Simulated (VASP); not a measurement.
# GaSb (I-4m2) in VASP: a series of runs

GaSb is run at these levels: PBE; tasks: single point.

All numbers are computed with VASP 6.6.1; they aren't measurements. Logs are shortened: lines on timing, memory, paths and dates and some standing lists are left out, and cuts for length are marked.

## Step 1: The cell of the first run

Symmetry: I-4m2, No. 119, tetragonal system. The conventional cell has a = 5.531 Å, b = 5.531 Å, c = 3.162 Å, α = 90.00°, β = 90.00°, γ = 90.00°. Within 3.8 Å of Ga (site symmetry -4m2) lie 8 Sb at 2.88 to 3.64 Å and 2 Ga at 3.16 Å. Within 3.8 Å of Sb (site symmetry -4m2) lie 8 Ga at 2.88 to 3.64 Å and 2 Sb at 3.16 Å.

## Step 2: Single point, PBE

Contents of INCAR:

```
ALGO = Normal
EDIFF = 1E-7
ENCUT = 520
GGA = PE
ISIF = 2
ISMEAR = 0
LASPH = True
LCHARG = False
LREAL = False
LWAVE = False
NBANDS = 16
NELM = 60
PREC = Accurate
SIGMA = 0.15
```

Contents of KPOINTS:

```
k-points
0
Gamma
  22 22 22
```

Contents of POSCAR:

```
GaSb
1.0
   -2.7657340177      2.7657340177      1.5810862690
    2.7657340177     -2.7657340177      1.5810862690
    2.7657340177      2.7657340177     -1.5810862690
Ga Sb
1 1
Direct
    0.2500000000      0.7500000000      0.5000000000
    0.0000000000      0.0000000000      0.0000000000
```

Potentials or basis: VASP PAW PBE potentials, release 64 (Ga_d, Sb).

Started as:

```
$ cat potpaw_PBE.64/Ga_d/POTCAR potpaw_PBE.64/Sb/POTCAR > POTCAR
$ mpirun -np 1 vasp_std > vasp.out
```

OUTCAR:

```text
EDIFF = 1E-7
   ENCUT = 520
   GGA = PE
   ISIF = 2
   ISMEAR = 0
   LASPH = True
   LREAL = False
   NELM = 60
   PREC = Accurate

 ion  position               nearest neighbor table
   1  0.250  0.750  0.500-   2 2.88   2 2.88   2 2.88   2 2.88
   2  0.000  0.000  0.000-   1 2.88   1 2.88   1 2.88   1 2.88

  LATTYP: Found a body centered tetragonal cell.
 ALAT       =     5.5314680354
 C/A-ratio  =     0.5716696757

  Lattice vectors:

 A1 = (  -2.7657340177,   2.7657340177,   1.5810862690)
 A2 = (   2.7657340177,  -2.7657340177,   1.5810862690)
 A3 = (   2.7657340177,   2.7657340177,  -1.5810862690)

Analysis of symmetry for initial positions (statically):
=====================================================================
 Subroutine PRICEL returns:
 Original cell was already a primitive cell.

 Routine SETGRP: Setting up the symmetry group for a
 body centered tetragonal supercell.

 Subroutine GETGRP returns: Found  8 space group operations
 (whereof  8 operations were pure point group operations)
 out of a pool of 16 trial point group operations.

The static configuration has the point symmetry D_2d.

Analysis of symmetry for dynamics (positions and initial velocities):
=====================================================================
 Subroutine PRICEL returns:
 Original cell was already a primitive cell.

 Routine SETGRP: Setting up the symmetry group for a
 body centered tetragonal supercell.

 Subroutine GETGRP returns: Found  8 space group operations
 (whereof  8 operations were pure point group operations)
 out of a pool of 16 trial point group operations.

The dynamic configuration has the point symmetry D_2d.

 Subroutine INISYM returns: Found  8 space group operations
 (whereof  8 operations are pure point group operations),
 and found     1 'primitive' translations

----------------------------------------------------------------------------------------

                                     Primitive cell

  volume of cell :      48.3767

  direct lattice vectors                    reciprocal lattice vectors
    -2.765734018  2.765734018  1.581086269     0.000000000  0.180783834  0.316238279
     2.765734018 -2.765734018  1.581086269     0.180783834  0.000000000  0.316238279
     2.765734018  2.765734018 -1.581086269     0.180783834  0.180783834  0.000000000

  length of vectors
     4.218815367  4.218815367  4.218815367     0.364265622  0.364265622  0.255666950

  position of ions in fractional coordinates (direct lattice)
     0.250000000  0.750000000  0.500000000
     0.000000000  0.000000000  0.000000000

  ion indices of the primitive-cell ions
   primitive index   ion index
                 1           1
                 2           2

----------------------------------------------------------------------------------------

 KPOINTS: k-points

Automatic generation of k-mesh.
 Grid dimensions read from file:
 generate k-points for:   22   22   22

 Generating k-lattice:

  Cartesian coordinates                     Fractional coordinates (reciprocal lattice)
     0.000000000  0.008217447  0.014374467     0.045454545  0.000000000 -0.000000000
     0.008217447  0.000000000  0.014374467     0.000000000  0.045454545 -0.000000000
     0.008217447  0.008217447  0.000000000     0.000000000  0.000000000  0.045454545

  Length of vectors
     0.016557528  0.016557528  0.011621225

  Shift w.r.t. Gamma in fractional coordinates (k-lattice)
     0.000000000  0.000000000  0.000000000

 Subroutine IBZKPT returns following result:
 ===========================================

 Found    834 irreducible k-points:

 Following reciprocal coordinates:
            Coordinates               Weight
  0.000000  0.000000  0.000000      1.000000
  0.045455  0.000000  0.000000      8.000000
  0.090909  0.000000  0.000000      8.000000
  0.136364  0.000000  0.000000      8.000000
  0.181818  0.000000  0.000000      8.000000
  0.227273  0.000000  0.000000      8.000000
[... 16 lines left out ...]
  0.500000  0.045455  0.000000     16.000000
 -0.454545  0.045455  0.000000     16.000000
 [... further k-points ...]
   k-points           NKPTS =    834   k-points in BZ     NKDIM =    834   number of bands    NBANDS=     16
   number of dos      NEDOS =    301   number of ions     NIONS =      2
   total plane-waves  NPLWV =  32768
   dimension x,y,z NGX =    32 NGY =   32 NGZ =   32
   dimension x,y,z NGXF=    64 NGYF=   64 NGZF=   64
   ions per type =               1   1
   NGX,Y,Z   is equivalent  to a cutoff of  12.61, 12.61, 12.61 a.u.
   NGXF,Y,Z  is equivalent  to a cutoff of  25.22, 25.22, 25.22 a.u.
 SYSTEM =  unknown system
   PREC   = accura    normal or accurate (medium, high low for compatibility)
   ISTART =      0    job   : 0-new  1-cont  2-samecut
   ICHARG =      2    charge: 1-file 2-atom 10-const
   ISPIN  =      1    spin polarized calculation?
   LNONCOLLINEAR =      F non collinear calculations
   LSORBIT =      F    spin-orbit coupling
   LASPH  =      T    aspherical Exc in radial PAW
   ENCUT  =  520.0 eV  38.22 Ry    6.18 a.u.   7.84  7.84  7.84*2*pi/ulx,y,z
   NELM   =     60;   NELMIN=  2; NELMDL= -5     # of ELM steps
   EDIFF  = 0.1E-06   stopping-criterion for ELM
   LREAL  =      F    real-space projection
   EDIFFG = 0.1E-05   stopping-criterion for IOM
   NSW    =      0    number of steps for IOM
   IBRION =     -1    ionic relax: 0-MD 1-quasi-New 2-CG
   NFREE  =      0    steps in history (QN), initial steepest desc. (CG)
   ISIF   =      2    stress and relaxation
   ISYM   =      2    0-nonsym 1-usesym 2-fastsym
   POTIM  = 0.5000    time-step for ionic-motion
   TEBEG  =    0.0;   TEEND  =   0.0 temperature during run
   PSTRESS=    0.0 pullay stress
   NELECT =      18.0000    total number of electrons
   NUPDOWN=      -1.0000    fix difference up-down
   EMIN   =  10.00;   EMAX   =-10.00  energy-range for DOS
   EFERMI =   0.00;   METHOD = LEGACY
   ISMEAR =     0;   SIGMA  =   0.15  broadening in eV -4-tet -1-fermi 0-gaus
   EFERMI_NEDOS =   21; number of points for ismear=-14 and -15
   IALGO  =     38    algorithm
   IMIX   =      4    mixing-type and parameters
     AMIX     =   0.40;   BMIX     =  1.00
     AMIX_MAG =   1.60;   BMIX_MAG =  1.00
  volume/ion in A,a.u.               =      24.19       163.23
  Fermi-wavevector in a.u.,A,eV,Ry     =   1.177480  2.225115 18.863922  1.386459
  Thomas-Fermi vector in A             =   2.313826
   LORBIT       =      0    0 simple, 1 ext, 2 COOP (PROOUT), +10 PAW based schemes
   GGA     = PE    functional components
   LHFCALC =     F    Hartree Fock is set to
   AEXX    =    0.0000 exact exchange contribution
   IVDW    =     0    specifies the selected vdW correction
   LEPSILON=     F    determine dielectric tensor
   LRPA    =     F    only Hartree local field effects (RPA)
 non-spin polarized calculation
 Gauss-broadening in eV      SIGMA  =   0.15
  energy-cutoff  :      520.00
  volume of cell :       48.38
 maximum number of plane-waves:      1330
   NGX = 15   NGY = 15   NGZ = 15

 number of electron      17.9999991 magnetization

 Free energy of the ion-electron system (eV)
  ---------------------------------------------------
  ext. energy  EPLUGINS =         0.00000000
  ---------------------------------------------------
  free energy    TOTEN  =        -6.99462523 eV

  energy without entropy =       -6.98508048  energy(sigma->0) =       -6.98985285

 E-fermi :   6.5391     XC(G=0): -10.2234

 val. band max:        6.5335749489   @ k =   0.4545   0.4545   0.0455
 cond. band min:       6.5494616226   @ k =  -0.2727  -0.4545   0.0909
 fundamental gap:      0.0158866737
 Fermi energy:         6.5391061518

 k-point     1 :       0.0000    0.0000    0.0000
  band No.  band energies     occupation
      1      -8.4211      2.00000
      2      -8.3332      2.00000
      3      -8.3263      2.00000
      4      -8.3047      2.00000
      5      -8.3047      2.00000
      6      -5.3934      2.00000
[... 8 lines left out ...]
     15      16.4189      0.00000
     16      17.0904      0.00000

 k-point     2 :       0.0455    0.0000    0.0000
  band No.  band energies     occupation
      1      -8.4184      2.00000
      2      -8.3334      2.00000
      3      -8.3259      2.00000
      4      -8.3059      2.00000
      5      -8.3059      2.00000
      6      -5.3537      2.00000
[... 8 lines left out ...]
     15      16.6475      0.00000
     16      16.9517      0.00000

 k-point     3 :       0.0909    0.0000    0.0000
  band No.  band energies     occupation
      1      -8.4103      2.00000
      2      -8.3341      2.00000
      3      -8.3247      2.00000
      4      -8.3092      2.00000
      5      -8.3092      2.00000
      6      -5.2346      2.00000
[... 8 lines left out ...]
     15      16.0740      0.00000
     16      16.4201      0.00000

 k-point     4 :       0.1364    0.0000    0.0000
  band No.  band energies     occupation
      1      -8.3976      2.00000
      2      -8.3353      2.00000
      3      -8.3232      2.00000
      4      -8.3145      2.00000
      5      -8.3140      2.00000
      6      -5.0367      2.00000
[... 8 lines left out ...]
     15      15.3862      0.00000
     16      16.0140      0.00000

 k-point     5 :       0.1818    0.0000    0.0000
  band No.  band energies     occupation
      1      -8.3814      2.00000
      2      -8.3370      2.00000
      3      -8.3245      2.00000
      4      -8.3210      2.00000
      5      -8.3170      2.00000
      6      -4.7610      2.00000
[... 8 lines left out ...]
     15      14.8040      0.00000
     16      15.9448      0.00000

 k-point     6 :       0.2273    0.0000    0.0000
  band No.  band energies     occupation
      1      -8.3637      2.00000
      2      -8.3393      2.00000
      3      -8.3313      2.00000
      4      -8.3275      2.00000
      5      -8.3151      2.00000
      6      -4.4097      2.00000
[... 8 lines left out ...]
     15      14.3275      0.00000
     16      16.1212      0.00000

 k-point     7 :       0.2727   -0.0000    0.0000
  band No.  band energies     occupation
      1      -8.3518      2.00000
      2      -8.3394      2.00000
      3      -8.3386      2.00000
      4      -8.3308      2.00000
      5      -8.3121      2.00000
      6      -3.9868      2.00000
[... 8 lines left out ...]
     15      13.9604      0.00000
     16      16.4566      0.00000

 k-point     8 :       0.3182    0.0000   -0.0000
  band No.  band energies     occupation
      1      -8.3551      2.00000
      2      -8.3474      2.00000
      3      -8.3376      2.00000
      4      -8.3195      2.00000
      5      -8.3090      2.00000
      6      -3.4997      2.00000
[... 8 lines left out ...]
     15      13.7194      0.00000
     16      16.8962      0.00000

 k-point     9 :       0.3636    0.0000   -0.0000
  band No.  band energies     occupation
      1      -8.3614      2.00000
      2      -8.3544      2.00000
      3      -8.3392      2.00000
      4      -8.3062      2.00000
      5      -8.3040      2.00000
      6      -2.9636      2.00000
[... 8 lines left out ...]
     15      14.3859      0.00000
     16      17.3975      0.00000
[... 172 lines left out ...]
 k-point    19 :       0.3182    0.0455   -0.0000
  band No.  band energies     occupation
      1      -8.3601      2.00000
      2      -8.3542      2.00000
      3      -8.3389      2.00000
      4      -8.3074      2.00000
      5      -8.3046      2.00000
      6      -3.0738      2.00000
[... 8 lines left out ...]
     15      13.9919      0.00000
     16      17.0442      0.00000

 k-point    20 :       0.3636    0.0455   -0.0000
  band No.  band energies     occupation
      1      -8.3658      2.00000
      2      -8.3597      2.00000
      3      -8.3402      2.00000
      4      -8.3048      2.00000
      5      -8.2919      2.00000
      6      -2.5226      2.00000
[... 8 lines left out ...]
     15      14.9185      0.00000
     16      17.5645      0.00000

 k-point    21 :       0.4091    0.0455    0.0000
  band No.  band energies     occupation
      1      -8.3697      2.00000
      2      -8.3632      2.00000
      3      -8.3410      2.00000
      4      -8.3031      2.00000
      5      -8.2835      2.00000
      6      -2.0162      2.00000
[... 8 lines left out ...]
     15      15.9372      0.00000
     16      17.7030      0.00000

 k-point    22 :       0.4545    0.0455    0.0000
  band No.  band energies     occupation
      1      -8.3713      2.00000
      2      -8.3645      2.00000
      3      -8.3415      2.00000
      4      -8.3023      2.00000
      5      -8.2804      2.00000
      6      -1.7229      2.00000
[... 8 lines left out ...]
     15      16.7548      0.00000
     16      17.1189      0.00000

 k-point    23 :       0.5000    0.0455    0.0000
  band No.  band energies     occupation
      1      -8.3705      2.00000
      2      -8.3633      2.00000
      3      -8.3414      2.00000
      4      -8.3024      2.00000
      5      -8.2829      2.00000
      6      -1.8435      2.00000
[... 8 lines left out ...]
     15      16.7375      0.00000
     16      17.1243      0.00000

 k-point    24 :      -0.4545    0.0455    0.0000
  band No.  band energies     occupation
      1      -8.3674      2.00000
      2      -8.3599      2.00000
      3      -8.3409      2.00000
      4      -8.3035      2.00000
      5      -8.2908      2.00000
      6      -2.2830      2.00000
[... 8 lines left out ...]
     15      15.9611      0.00000
     16      17.6982      0.00000

 [... further k-points ...]

------------------------ aborting loop because EDIFF is reached ----------------------------------------

  FORCE on cell =-STRESS in cart. coord.  units (eV):
  Direction    XX          YY          ZZ          XY          YZ          ZX
  --------------------------------------------------------------------------------------
  -------------------------------------------------------------------------------------
  Total        0.0254339      0.0254339     -0.0474972      0.0000000      0.0000000      0.0000000
  in kB        0.8423391      0.8423391     -1.5730503      0.0000000      0.0000000      0.0000000
  external PRESSURE =       0.0372093 kB  Pullay stress =       0.0000000 kB

 VOLUME and BASIS-vectors are now :
 -----------------------------------------------------------------------------
  energy-cutoff  :      520.00
  volume of cell :       48.38
      direct lattice vectors                 reciprocal lattice vectors
    -2.765734018  2.765734018  1.581086269     0.000000000  0.180783834  0.316238279
     2.765734018 -2.765734018  1.581086269     0.180783834  0.000000000  0.316238279
     2.765734018  2.765734018 -1.581086269     0.180783834  0.180783834  0.000000000

 POSITION                                       TOTAL-FORCE (eV/Angst)
 -----------------------------------------------------------------------------------
      2.76573      0.00000      0.79054        -0.000000     -0.000000     -0.000000
      0.00000      0.00000      0.00000         0.000000      0.000000      0.000000
 -----------------------------------------------------------------------------------
    total drift:                                0.000000     -0.000000     -0.000000

  FREE ENERGIE OF THE ION-ELECTRON SYSTEM (eV)
  ---------------------------------------------------
  free  energy   TOTEN  =        -6.9946252292 eV

  energy  without entropy=       -6.9850804806  energy(sigma->0) =       -6.98985285
```

It took 4.6 min on 1 thread of AMD EPYC 9R45 (Zen 5), shared host; peak memory 0.7 GiB.

Results:

```yaml
Free_energy: -6.9946 eV
Pressure: 0.0 GPa
Band_gap_on_the_k_mesh: zero (bands 9 and 10 overlap by 4.80 eV)
```

Caveat: spin-orbit coupling is left out, which moves the levels of the heavy elements.

## Step 3: Single point, PBE

Contents of INCAR:

```
SYSTEM = GaSb
PREC = Accurate
ENCUT = 520
EDIFF = 1E-7
ISMEAR = 0
SIGMA = 0.15
LREAL = .False.
LASPH = .True.
NELM = 80
ALGO = Normal
ISIF = 2
LWAVE = .False.
LCHARG = .True.
GGA = PE
LELF = .True.
LVHAR = .True.
NBANDS = 16
```

Contents of KPOINTS:

```
Automatic mesh
0
Gamma
  24 24 24
  0 0 0
```

POSCAR is that of step 2.

Potentials or basis: VASP PAW PBE potentials, release 64 (Ga_d, Sb).

Started as:

```
$ cat potpaw_PBE.64/Ga_d/POTCAR potpaw_PBE.64/Sb/POTCAR > POTCAR
$ mpirun -np 1 vasp_std > vasp.out
```

It took 5.8 min on 1 thread of AMD EPYC 9R45 (Zen 5), shared host; peak memory 0.86 GiB.

The run converged. Its results:

```
Free energy            : -6.9950 eV
Pressure               : 0.0 GPa
Band gap on the k mesh : zero (bands 9 and 10 overlap by 4.76 eV)
```

Stress tensor (GPa, compression positive):
```
 0.19  0.00  0.00
 0.00  0.19  0.00
 0.00  0.00 -0.30
```

Levels at points of the mesh, in eV from the Fermi level:
| k point | band 7 | band 8 | band 9 | band 10 | band 11 | band 12 |
| --- | --- | --- | --- | --- | --- | --- |
| (0.00, 0.00, 0.00) | -3.06 | -1.90 | -1.90 | 3.39 | 5.11 | 7.02 |
| (0.50, 0.00, 0.00) | -5.58 | -2.48 | -1.45 | -1.17 | 2.42 | 3.23 |
| (0.50, 0.50, 0.00) | -8.02 | -0.06 | 1.76 | 2.04 | 2.27 | 4.64 |
| (0.50, 0.50, 0.50) | -5.96 | -4.96 | -4.96 | 3.58 | 5.09 | 10.22 |

Caveat: spin-orbit coupling is left out, which moves the levels of the heavy elements.
